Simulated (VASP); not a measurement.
Ti: single point with PBE

The system is Ti.

```xyz
1
Lattice="0.0000 2.0559 2.0559 2.0559 0.0000 2.0559 2.0559 2.0559 0.0000" Properties=species:S:1:pos:R:3 pbc="T T T"
Ti    0.0000    0.0000    0.0000
```

This isn't the form of Ti at room conditions, which is hcp.

| Item | Value |
| --- | --- |
| Program | VASP 6.6.1 |
| Task | single point |
| Functional | PBE |
| Potentials or basis | VASP PAW PBE potentials, release 64 (Ti_sv) |
| Cutoff | 520 eV |
| k mesh | 22 × 22 × 22 |
| Occupations | fermi-dirac, width 0.05 eV |
| Spin | collinear spin |
| Starting moments | [1.0] μB |

```yaml
Pressure: -0.2 GPa
Band_gap_on_the_k_mesh: zero (filled and empty bands overlap)
Net_moment: 0.00 μB per cell
Valence_electrons_inside_the_program's_atomic_spheres: Ti 10.25
```

Levels at points of the mesh, in eV from the Fermi level:
Spin up:
```
           k point  band 2  band 3  band 4  band 5  band 6  band 7  band 8  band 9  band 10  band 11
(0.00, 0.00, 0.00)  -32.57  -32.57  -32.57   -6.09    0.87    0.87    0.87    2.50     2.50    15.24
(0.50, 0.00, 0.00)  -33.24  -32.66  -32.66   -2.58    0.63    0.76    0.76    3.57     3.57     8.16
(0.50, 0.50, 0.00)  -33.19  -32.81  -32.81   -2.57   -1.70    2.84    3.56    3.84     3.84    10.53
```
Spin down:
```
           k point  band 4  band 5  band 6  band 7  band 8  band 9
(0.00, 0.00, 0.00)  -32.57   -6.09    0.88    0.88    0.88    2.50
(0.50, 0.00, 0.00)  -32.66   -2.58    0.63    0.76    0.76    3.57
(0.50, 0.50, 0.00)  -32.81   -2.57   -1.70    2.84    3.56    3.84
```

It took 2.2 min on 1 thread of Intel(R) Xeon(R) Platinum 8259CL CPU @ 2.50GHz (Skylake/Cascade Lake), on a shared host, peak memory 0.25 GiB.
